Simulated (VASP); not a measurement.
Input of a VASP 6.6.1 run:

File INCAR:

```
PREC = Accurate
ENCUT = 520
EDIFF = 1E-8
ISMEAR = -1
SIGMA = 0.08
LREAL = False
LASPH = True
NELM = 80
ALGO = Normal
ISIF = 2
LWAVE = False
LCHARG = False
GGA = PS
LEFG = True
NBANDS = 18
```

KPOINTS

```
Automatic mesh
0
Gamma
  9 9 9
```

File POSCAR:

```
LaAg
1.0
    3.7600000000      0.0188000000      0.0188000000
    0.0188000000      3.7600000000      0.0188000000
    0.0188000000      0.0188000000      3.7600000000
La Ag
1 1
Direct
    0.5000000000      0.5000000000      0.5000000000
    0.0000000000      0.0000000000      0.0000000000
```

Potentials or basis: VASP PAW PBE potentials, release 64 (La, Ag).

The run is started by

```bash
$ cat potpaw_PBE.64/La/POTCAR potpaw_PBE.64/Ag/POTCAR > POTCAR
$ mpirun -np 1 vasp_std > vasp.out
```

(1) What does it give for the pressure?

(2) Estimate the band gap on the k mesh.

Answers

(1) -0.4 GPa.

(2) zero (bands 11 and 12 overlap by 2.16 eV).

Caveat: the cell differs from its parent crystal (equal xy, yz and zx shear strains of +1 %); without QUAD_EFG the Cq values of the log hold for a quadrupole moment of 1 mb, not for the nuclei; the PAW data sets were made with another functional, which shifts forces and pressure a little; spin-orbit coupling is left out, which moves the levels of the heavy elements.

Timing: the VASP run behind this (2 atoms in its input) took 2.5 min of wall time on one MPI rank of AMD EPYC 7R43 (Zen 3). The host was shared, so the time is rough.
